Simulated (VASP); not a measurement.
Input of a VASP 6.6.1 run:

POSCAR

```
ZrTeSe
1.0
    3.9220401623      0.0000000000      0.0000000000
   -1.9610200811      3.3965864153      0.0000000000
    0.0000000000      0.0000000000     31.0863133048
Zr Se Te
1 1 1
Direct
    0.0000000000      0.0000000000      0.2937718233
    0.3333333333      0.6666666667      0.3404670548
    0.6666666667      0.3333333333      0.2343105616
```

File INCAR.step1:

```
PREC = Accurate ; ENCUT = 520
ISMEAR = -1 ; SIGMA = 0.02
LREAL = F ; LASPH = T
NELM = 80 ; LDIPOL = T
IDIPOL = 3 ; DIPOL = 0.5 0.5 0.290
NBANDS = 19 ; GGA = PE
ALGO = Normal ; EDIFF = 1E-4
LWAVE = T ; LCHARG = F
```

File INCAR.step2:

```
PREC = Accurate ; ENCUT = 520
EDIFF = 1E-6 ; ISMEAR = -1
SIGMA = 0.02 ; LREAL = F
LASPH = T ; NELM = 80
ALGO = Normal ; ISIF = 2
LWAVE = F ; LCHARG = F
LDIPOL = T ; IDIPOL = 3
DIPOL = 0.5 0.5 0.290 ; METAGGA = R2SCAN
LMIXTAU = T ; NBANDS = 19
ISTART = 1
```

Contents of KPOINTS:

```
Automatic mesh
0
Gamma
  12 12 1
```

Potentials or basis: VASP PAW PBE potentials, release 64 (Zr_sv, Se, Te).

Launch:

```console
$ cat potpaw_PBE.64/Zr_sv/POTCAR potpaw_PBE.64/Se/POTCAR potpaw_PBE.64/Te/POTCAR > POTCAR
$ cp INCAR.step1 INCAR
$ mpirun -np 1 vasp_std > vasp.out
$ cp INCAR.step2 INCAR
$ mpirun -np 1 vasp_std > vasp.out
```

Q: Estimate the band gap on the k mesh.

A: 0.21 eV, indirect (least direct gap 0.70 eV).

Q: Estimate the largest force.

A: 0.015 eV/Å.

Forces on the atoms (eV/Å):
```
Zr   0.000  0.000  0.010
Se   0.000  0.000  0.005
Te   0.000  0.000 -0.015
```

Caveat: the PAW data sets were made with another functional, which shifts forces and pressure a little; spin-orbit coupling is left out, which moves the levels of the heavy elements.

The r2SCAN single point behind this (3 atoms in its input) took 11 min of wall time on one MPI rank of Intel Xeon 6975P-C (Granite Rapids). The host was shared with other jobs, which can slow a run.
